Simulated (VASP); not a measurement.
Crystal: SrCa3.

```
CELL_PARAMETERS angstrom
5.71677 0.00000 0.00000
0.00000 5.71677 0.00000
0.00000 0.00000 5.71677
ATOMIC_POSITIONS crystal
Sr 0.00000 0.00000 0.00000
Ca 0.00000 0.50000 0.50000
Ca 0.50000 0.00000 0.50000
Ca 0.50000 0.50000 0.00000
```

* Program: VASP 6.6.1
* Task: relaxation of cell and atoms
* Functional: PBEsol
* Potentials or basis: VASP PAW PBE potentials, release 64 (Sr_sv, Ca_sv)
* Cutoff: 500 eV
* k mesh: 4 × 4 × 4
* Occupations: gaussian, width 0.1 eV
* Spin: no spin polarisation

At the start: pressure -1.0 GPa; volume 46.71 Å³/atom.

Task: How do energy, volume and symmetry change on relaxing?

Result: Over 3 steps the energy falls by 10.6 meV/atom and the volume is 43.53 Å³/atom (-6.8 %); space group Pm-3m (No. 221, to 0.1 Å) before and after.

Step by step:
```
step  energy change (eV)  largest force (eV/Å)  pressure (GPa)  volume (Å³)
   1              0.0000                0.0000           -1.00       186.83
   2             -0.0352                0.0000           -0.43       179.05
   3             -0.0424                0.0000           -0.03       174.14
```

Final structure:
```cif
data_structure
_symmetry_space_group_name_H-M 'P 1'
_symmetry_Int_Tables_number 1
_cell_length_a 5.5842
_cell_length_b 5.5842
_cell_length_c 5.5842
_cell_angle_alpha 90.000
_cell_angle_beta 90.000
_cell_angle_gamma 90.000
_cell_volume 174.14
loop_
_atom_site_label
_atom_site_type_symbol
_atom_site_fract_x
_atom_site_fract_y
_atom_site_fract_z
_atom_site_occupancy
Sr1 Sr 0.00000 0.00000 0.00000 1
Ca1 Ca 0.00000 0.50000 0.50000 1
Ca2 Ca 0.50000 0.00000 0.50000 1
Ca3 Ca 0.50000 0.50000 0.00000 1
```

Caveat: the highest band is partly filled, so the run has too few bands; the PAW data sets were made with another functional, which shifts forces and pressure a little.

The PBEsol cell relaxation behind this (4 atoms in its input) took 2.3 min (wall time) on one MPI rank of Intel Xeon Platinum 8259CL (Skylake/Cascade Lake). The command was `mpirun -np 1 vasp_std > vasp.out`. The host was shared with other jobs, which can slow a run.
